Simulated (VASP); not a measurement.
# Hf in VASP: further runs, part 2 of 2

VASP 6.6.1.

### Step 3. Electric field gradients, PBEsol (zz strain of -1 %)

File INCAR:

```
  PREC = Accurate
  ENCUT = 400
  EDIFF = 1E-8
  ISMEAR = -1
  SIGMA = 0.05
  LREAL = False
  LASPH = True
  NELM = 120
  ALGO = Normal
  ISIF = 2
  LWAVE = False
  LCHARG = False
  GGA = PS
  LEFG = True
  NBANDS = 11
  GGA_COMPAT = False
```

File KPOINTS:

```
regular mesh
0
Gamma
  14 14 14
```

File POSCAR:

```
Hf
1.0
   -1.8050000000      1.8050000000      1.7869500000
    1.8050000000     -1.8050000000      1.7869500000
    1.8050000000      1.8050000000     -1.7869500000
Hf
1
Direct
    0.0000000000      0.0000000000      0.0000000000
```

Potentials or basis: VASP PAW PBE potentials, release 64 (Hf_pv).

On the command line:

```sh
$ cat potpaw_PBE.64/Hf_pv/POTCAR > POTCAR
$ mpirun -np 1 vasp_std > vasp.out
```

OUTCAR:

```text
PREC = Accurate
   ENCUT = 400
   EDIFF = 1E-8
   ISMEAR = -1
   LREAL = False
   LASPH = True
   NELM = 120
   ISIF = 2
   GGA = PS

 ion  position               nearest neighbor table
   1  0.000  0.000  0.000-

  LATTYP: Found a body centered tetragonal cell.
 ALAT       =     3.6100000000
 C/A-ratio  =     0.9900000000

  Lattice vectors:

 A1 = (  -1.8050000000,   1.8050000000,   1.7869500000)
 A2 = (   1.8050000000,  -1.8050000000,   1.7869500000)
 A3 = (   1.8050000000,   1.8050000000,  -1.7869500000)

Analysis of symmetry for initial positions (statically):
=====================================================================
 Subroutine PRICEL returns:
 Original cell was already a primitive cell.

 Routine SETGRP: Setting up the symmetry group for a
[... 517 lines left out ...]
  in kB      -84.1080442    -84.1080442    -90.6901097      0.0000000      0.0000000      0.0000000
  external PRESSURE =     -86.3020660 kB  Pullay stress =       0.0000000 kB

 VOLUME and BASIS-vectors are now :
 -----------------------------------------------------------------------------
  energy-cutoff  :      400.00
  volume of cell :       23.29
      direct lattice vectors                 reciprocal lattice vectors
    -1.805000000  1.805000000  1.786950000     0.000000000  0.277008310  0.279806374
     1.805000000 -1.805000000  1.786950000     0.277008310  0.000000000  0.279806374
     1.805000000  1.805000000 -1.786950000     0.277008310  0.277008310  0.000000000

 POSITION                                       TOTAL-FORCE (eV/Angst)
 -----------------------------------------------------------------------------------
      0.00000      0.00000      0.00000        -0.000000     -0.000000      0.000000
 -----------------------------------------------------------------------------------
    total drift:                                0.000000     -0.000000      0.000000

  FREE ENERGIE OF THE ION-ELECTRON SYSTEM (eV)
  ---------------------------------------------------
  free  energy   TOTEN  =       -10.2825084098 eV

  energy  without entropy=      -10.2647141414  energy(sigma->0) =      -10.27361128

 Electric field gradients (V/A^2)
---------------------------------------------------------------------
 ion       V_xx      V_yy      V_zz      V_xy      V_xz      V_yz
---------------------------------------------------------------------
   1      -0.142    -0.142     0.283     0.001     0.001     0.001
---------------------------------------------------------------------

 Electric field gradients after diagonalization (V/A^2)
 (convention: |V_zz| > |V_xx| > |V_yy|)
----------------------------------------------------------------------
 ion       V_xx      V_yy      V_zz     asymmetry (V_yy - V_xx)/ V_zz
----------------------------------------------------------------------
   1      -0.142    -0.141     0.283       0.005
----------------------------------------------------------------------

           NMR quadrupolar parameters

 Cq : quadrupolar parameter    Cq=e*Q*V_zz/h
 eta: asymmetry parameters     (V_yy - V_xx)/ V_zz
 Q  : nuclear electric quadrupole moment in mb (millibarn)
----------------------------------------------------------------------
 ion       Cq(MHz)       eta       Q (mb)
----------------------------------------------------------------------
   1       0.001       0.005       1.000
----------------------------------------------------------------------
```

OSZICAR:

```text
N       E                     dE             d eps       ncg     rms          rms(c)
DAV:   1     0.952120708672E+01    0.95212E+01   -0.49395E+03  5464   0.676E+02
DAV:   2    -0.103137427802E+02   -0.19835E+02   -0.19232E+02  6730   0.136E+02
DAV:   3    -0.106898981175E+02   -0.37616E+00   -0.37182E+00  6588   0.134E+01
DAV:   4    -0.106915373193E+02   -0.16392E-02   -0.16389E-02  6125   0.109E+00
DAV:   5    -0.106915479947E+02   -0.10675E-04   -0.10676E-04  6832   0.740E-02    0.441E+01
DAV:   6    -0.103836844169E+02    0.30786E+00   -0.26410E-01  5920   0.362E+00    0.254E+01
DAV:   7    -0.102868771574E+02    0.96807E-01   -0.34351E-01  6142   0.400E+00    0.109E+00
DAV:   8    -0.102825050789E+02    0.43721E-02   -0.24021E-02  5968   0.109E+00    0.205E-01
DAV:   9    -0.102825057418E+02   -0.66290E-06   -0.33370E-04  7004   0.159E-01    0.499E-02
DAV:  10    -0.102825086327E+02   -0.28909E-05   -0.17364E-05  6427   0.311E-02    0.293E-02
DAV:  11    -0.102825084591E+02    0.17363E-06   -0.24704E-06  6457   0.116E-02    0.152E-03
DAV:  12    -0.102825084471E+02    0.11963E-07   -0.33420E-08  6389   0.169E-03    0.153E-03
DAV:  13    -0.102825084087E+02    0.38400E-07   -0.14399E-09  3855   0.317E-04    0.135E-04
DAV:  14    -0.102825084098E+02   -0.11104E-08   -0.15852E-10  3410   0.115E-04
   1 F= -.10282508E+02 E0= -.10273611E+02  d E =-.177943E-01
```

stdout:

```text
POSCAR found type information on POSCAR Hf
 POSCAR found :  1 types and       1 ions
 scaLAPACK will be used
 -----------------------------------------------------------------------------
|                                                                             |
|                                                                             |
|     You enforced a specific xc type in the INCAR file but a different       |
|     I HOPE YOU KNOW WHAT YOU ARE DOING!                                     |
|                                                                             |
 -----------------------------------------------------------------------------

 LDA part: xc-table for (Slater+PW92), standard interpolation
 POSCAR, INCAR and KPOINTS ok, starting setup
 FFT: planning ... GRIDC
 FFT: planning ... GRID_SOFT
 FFT: planning ... GRID
 WAVECAR not read
 entering main loop
ion   1
```

It took 29 s on 1 thread of Intel Xeon 8481C, shared host; peak memory 0.16 GiB.

Results:

```
Free energy                             : -10.2825 eV
Pressure                                : -8.6 GPa
Band gap on the k mesh                  : zero (bands 5 and 6 overlap by 2.14 eV)
Largest electric field gradient by atom : Hf +0.28 V/Å²
```

Caveat: the cell differs from its parent crystal (zz strain of -1 %); the cell stands under tension; without QUAD_EFG the Cq values of the log hold for a quadrupole moment of 1 mb, not for the nuclei; the PAW data sets were made with another functional, which shifts forces and pressure a little; spin-orbit coupling is left out, which moves the levels of the heavy elements.

### Step 4. Electric field gradients, PBEsol (zz strain of -3 %)

File INCAR:

```
SYSTEM = Hf
  PREC = Accurate
  ENCUT = 400
  EDIFF = 1E-8
  ISMEAR = -1
  SIGMA = 0.05
  LREAL = .FALSE.
  LASPH = .TRUE.
  NELM = 120
  ALGO = Normal
  ISIF = 2
  LWAVE = .FALSE.
  LCHARG = .FALSE.
  GGA = PS
  LEFG = .TRUE.
  NBANDS = 11
  GGA_COMPAT = .FALSE.
```

File KPOINTS:

```
Automatic mesh
0
G
  14 14 14
  0 0 0
```

File POSCAR:

```
Hf
1.0
   -1.8050000000      1.8050000000      1.7508500000
    1.8050000000     -1.8050000000      1.7508500000
    1.8050000000      1.8050000000     -1.7508500000
Hf
1
Direct
    0.0000000000      0.0000000000      0.0000000000
```

Potentials or basis: VASP PAW PBE potentials, release 64 (Hf_pv).

On the command line:

```sh
$ cat potpaw_PBE.64/Hf_pv/POTCAR > POTCAR
$ mpirun -np 1 vasp_std > vasp.out
```

OUTCAR:

```text
SYSTEM = Hf
   PREC = Accurate
   ENCUT = 400
   EDIFF = 1E-8
   ISMEAR = -1
   LREAL = .FALSE.
   LASPH = .TRUE.
   NELM = 120
   ISIF = 2
   GGA = PS

 ion  position               nearest neighbor table
   1  0.000  0.000  0.000-

  LATTYP: Found a body centered tetragonal cell.
 ALAT       =     3.6100000000
 C/A-ratio  =     0.9700000000

  Lattice vectors:

 A1 = (  -1.8050000000,   1.8050000000,   1.7508500000)
 A2 = (   1.8050000000,  -1.8050000000,   1.7508500000)
 A3 = (   1.8050000000,   1.8050000000,  -1.7508500000)

Analysis of symmetry for initial positions (statically):
=====================================================================
 Subroutine PRICEL returns:
 Original cell was already a primitive cell.

 Routine SETGRP: Setting up the symmetry group for a
 body centered tetragonal supercell.

 Subroutine GETGRP returns: Found 16 space group operations
 (whereof 16 operations were pure point group operations)
 out of a pool of 16 trial point group operations.

The static configuration has the point symmetry D_4h.

Analysis of symmetry for dynamics (positions and initial velocities):
=====================================================================
 Subroutine PRICEL returns:
 Original cell was already a primitive cell.

 Routine SETGRP: Setting up the symmetry group for a
 body centered tetragonal supercell.

 Subroutine GETGRP returns: Found 16 space group operations
 (whereof 16 operations were pure point group operations)
 out of a pool of 16 trial point group operations.

The dynamic configuration has the point symmetry D_4h.

 Subroutine INISYM returns: Found 16 space group operations
 (whereof 16 operations are pure point group operations),
 and found     1 'primitive' translations

----------------------------------------------------------------------------------------

                                     Primitive cell

  volume of cell :      22.8173

  direct lattice vectors                    reciprocal lattice vectors
    -1.805000000  1.805000000  1.750850000     0.000000000  0.277008310  0.285575578
     1.805000000 -1.805000000  1.750850000     0.277008310  0.000000000  0.285575578
     1.805000000  1.805000000 -1.750850000     0.277008310  0.277008310  0.000000000

  length of vectors
     3.095403968  3.095403968  3.095403968     0.397853006  0.397853006  0.391748909

  position of ions in fractional coordinates (direct lattice)
     0.000000000  0.000000000  0.000000000

  ion indices of the primitive-cell ions
   primitive index   ion index
                 1           1

----------------------------------------------------------------------------------------

 KPOINTS: Automatic mesh

Automatic generation of k-mesh.
 Grid dimensions read from file:
 generate k-points for:   14   14   14

 Generating k-lattice:

  Cartesian coordinates                     Fractional coordinates (reciprocal lattice)
     0.000000000  0.019786308  0.020398256     0.071428571  0.000000000  0.000000000
     0.019786308  0.000000000  0.020398256     0.000000000  0.071428571  0.000000000
     0.019786308  0.019786308  0.000000000     0.000000000  0.000000000  0.071428571

[... 72 lines left out ...]
   EFERMI_NEDOS =   21; number of points for ismear=-14 and -15
   IALGO  =     38    algorithm
   IMIX   =      4    mixing-type and parameters
     AMIX     =   0.40;   BMIX     =  1.00
     AMIX_MAG =   1.60;   BMIX_MAG =  1.00
  volume/ion in A,a.u.               =      22.82       153.98
  Fermi-wavevector in a.u.,A,eV,Ry     =   1.243523  2.349917 21.039351  1.546349
  Thomas-Fermi vector in A             =   2.377830
   LORBIT       =      0    0 simple, 1 ext, 2 COOP (PROOUT), +10 PAW based schemes
   GGA     = PS    functional components
   LHFCALC =     F    Hartree Fock is set to
   AEXX    =    0.0000 exact exchange contribution
   IVDW    =     0    specifies the selected vdW correction
   LEPSILON=     F    determine dielectric tensor
   LRPA    =     F    only Hartree local field effects (RPA)
 non-spin polarized calculation
  energy-cutoff  :      400.00
  volume of cell :       22.82
 maximum number of plane-waves:       430
   NGX = 11   NGY = 11   NGZ = 11

 number of electron      10.0000000 magnetization

 number of electron       9.9999999 magnetization

 Free energy of the ion-electron system (eV)
  ---------------------------------------------------
  ext. energy  EPLUGINS =         0.00000000
  ---------------------------------------------------
  free energy    TOTEN  =       -10.30777643 eV

  energy without entropy =      -10.29160857  energy(sigma->0) =      -10.29969250

 E-fermi :   4.2772     XC(G=0): -11.3015

 val. band max:        4.2765463496   @ k =   0.3571   0.3571   0.1429
 cond. band min:       4.2773471973   @ k =  -0.2857  -0.4286   0.1429
 fundamental gap:      0.0008008478
 Fermi energy:         4.2771927992

 k-point     1 :       0.0000    0.0000    0.0000
  band No.  band energies     occupation
      1     -25.5738      2.00000
      2     -25.5738      2.00000
      3     -25.5737      2.00000
      4      -2.6931      2.00000
      5       5.5638      0.00000
      6       5.8976      0.00000
      7       5.8976      0.00000
      8       8.2755      0.00000
      9       8.7404      0.00000
     10      17.3593      0.00000
     11      17.3593      0.00000
[... 309 lines left out ...]
 k-point    24 :       0.2857    0.1429    0.0000
  band No.  band energies     occupation
      1     -26.1986      2.00000
      2     -25.8115      2.00000
      3     -25.6330      2.00000
      4       1.0075      2.00000
      5       3.9325      1.99797
      6       4.3433      0.42084
      7       8.0246      0.00000
      8       9.4489      0.00000
      9      10.3779      0.00000
     10      15.1997      0.00000
     11      16.8643      0.00000

 [... further k-points ...]

------------------------ aborting loop because EDIFF is reached ----------------------------------------

  FORCE on cell =-STRESS in cart. coord.  units (eV):
  Direction    XX          YY          ZZ          XY          YZ          ZX
  --------------------------------------------------------------------------------------
  -------------------------------------------------------------------------------------
  Total       -0.9049834     -0.9049834     -1.1703198      0.0000000      0.0000000      0.0000000
  in kB      -63.5459489    -63.5459489    -82.1772870      0.0000000      0.0000000      0.0000000
  external PRESSURE =     -69.7563949 kB  Pullay stress =       0.0000000 kB

 VOLUME and BASIS-vectors are now :
 -----------------------------------------------------------------------------
  energy-cutoff  :      400.00
  volume of cell :       22.82
      direct lattice vectors                 reciprocal lattice vectors
    -1.805000000  1.805000000  1.750850000     0.000000000  0.277008310  0.285575578
     1.805000000 -1.805000000  1.750850000     0.277008310  0.000000000  0.285575578
     1.805000000  1.805000000 -1.750850000     0.277008310  0.277008310  0.000000000

 POSITION                                       TOTAL-FORCE (eV/Angst)
 -----------------------------------------------------------------------------------
      0.00000      0.00000      0.00000         0.000000      0.000000     -0.000000
 -----------------------------------------------------------------------------------
    total drift:                                0.000000     -0.000000      0.000000

  FREE ENERGIE OF THE ION-ELECTRON SYSTEM (eV)
  ---------------------------------------------------
  free  energy   TOTEN  =       -10.3077764309 eV

  energy  without entropy=      -10.2916085665  energy(sigma->0) =      -10.29969250

 Electric field gradients (V/A^2)
---------------------------------------------------------------------
 ion       V_xx      V_yy      V_zz      V_xy      V_xz      V_yz
---------------------------------------------------------------------
   1      -1.055    -1.055     2.111     0.001     0.001     0.001
---------------------------------------------------------------------

 Electric field gradients after diagonalization (V/A^2)
 (convention: |V_zz| > |V_xx| > |V_yy|)
----------------------------------------------------------------------
 ion       V_xx      V_yy      V_zz     asymmetry (V_yy - V_xx)/ V_zz
----------------------------------------------------------------------
   1      -1.056    -1.055     2.111       0.001
----------------------------------------------------------------------

           NMR quadrupolar parameters

 Cq : quadrupolar parameter    Cq=e*Q*V_zz/h
 eta: asymmetry parameters     (V_yy - V_xx)/ V_zz
 Q  : nuclear electric quadrupole moment in mb (millibarn)
----------------------------------------------------------------------
 ion       Cq(MHz)       eta       Q (mb)
----------------------------------------------------------------------
   1       0.005       0.001       1.000
----------------------------------------------------------------------
```

OSZICAR:

```text
N       E                     dE             d eps       ncg     rms          rms(c)
DAV:   1     0.898968230761E+01    0.89897E+01   -0.49431E+03  5448   0.681E+02
DAV:   2    -0.103409083830E+02   -0.19331E+02   -0.18757E+02  6674   0.134E+02
DAV:   3    -0.106996369501E+02   -0.35873E+00   -0.35106E+00  6747   0.130E+01
DAV:   4    -0.107010480805E+02   -0.14111E-02   -0.14106E-02  6121   0.995E-01
DAV:   5    -0.107010569104E+02   -0.88299E-05   -0.88295E-05  6722   0.673E-02    0.446E+01
DAV:   6    -0.104057041612E+02    0.29535E+00   -0.24860E-01  6013   0.355E+00    0.257E+01
DAV:   7    -0.103116890400E+02    0.94015E-01   -0.32471E-01  6136   0.393E+00    0.116E+00
DAV:   8    -0.103077515159E+02    0.39375E-02   -0.21492E-02  6007   0.103E+00    0.715E-02
DAV:   9    -0.103077738310E+02   -0.22315E-04   -0.27996E-04  6926   0.142E-01    0.462E-02
DAV:  10    -0.103077767255E+02   -0.28946E-05   -0.14041E-05  6398   0.281E-02    0.262E-02
DAV:  11    -0.103077764782E+02    0.24731E-06   -0.22508E-06  6439   0.112E-02    0.171E-03
DAV:  12    -0.103077764679E+02    0.10297E-07   -0.30941E-08  6290   0.168E-03    0.178E-03
DAV:  13    -0.103077764289E+02    0.39059E-07   -0.17493E-09  3834   0.349E-04    0.134E-04
DAV:  14    -0.103077764309E+02   -0.20303E-08   -0.16453E-10  3395   0.120E-04
   1 F= -.10307776E+02 E0= -.10299692E+02  d E =-.161679E-01
```

Wall time 25 s (1 thread of Intel Xeon 8481C, shared host); peak memory 0.16 GiB.

What came out:

| Quantity | Value |
| --- | --- |
| Free energy | -10.3078 eV |
| Pressure | -7.0 GPa |
| Band gap on the k mesh | zero (bands 5 and 6 overlap by 2.16 eV) |
| Largest electric field gradient by atom | Hf +2.1 V/Å² |

Electric field gradients, principal values (V/Å²):
```csv
atom,least,middle,greatest (by size)
1 Hf,-1.055,-1.056,2.111
```

Caveat: the cell differs from its parent crystal (zz strain of -3 %); the cell stands under tension; without QUAD_EFG the Cq values of the log hold for a quadrupole moment of 1 mb, not for the nuclei; the PAW data sets were made with another functional, which shifts forces and pressure a little; spin-orbit coupling is left out, which moves the levels of the heavy elements.

### Step 5. The runs side by side

```csv
cell,gap on the mesh (eV),pressure (GPa)
"a = 3.105 Å, angles 109.5°, 1 atom",none,-7.8
"a = 3.116 Å, angles 109.2, 109.2, 110.0°, 1 atom",none,-8.6
"a = 3.095 Å, angles 108.7, 108.7, 111.1°, 1 atom",none,-7.0
```

Alike in all rows: task electric field gradients; level PBEsol; potentials or basis VASP PAW PBE potentials, release 64 (Hf_pv); no spin polarisation; k mesh 14 × 14 × 14; cutoff (eV) 400; smearing fermi-dirac 0.05 eV.

Caveats: the cell stands under tension; the PAW data sets were made with another functional, which shifts forces and pressure a little; spin-orbit coupling is left out, which moves the levels of the heavy elements.

Absolute energies hang on the potentials; compare differences alone.
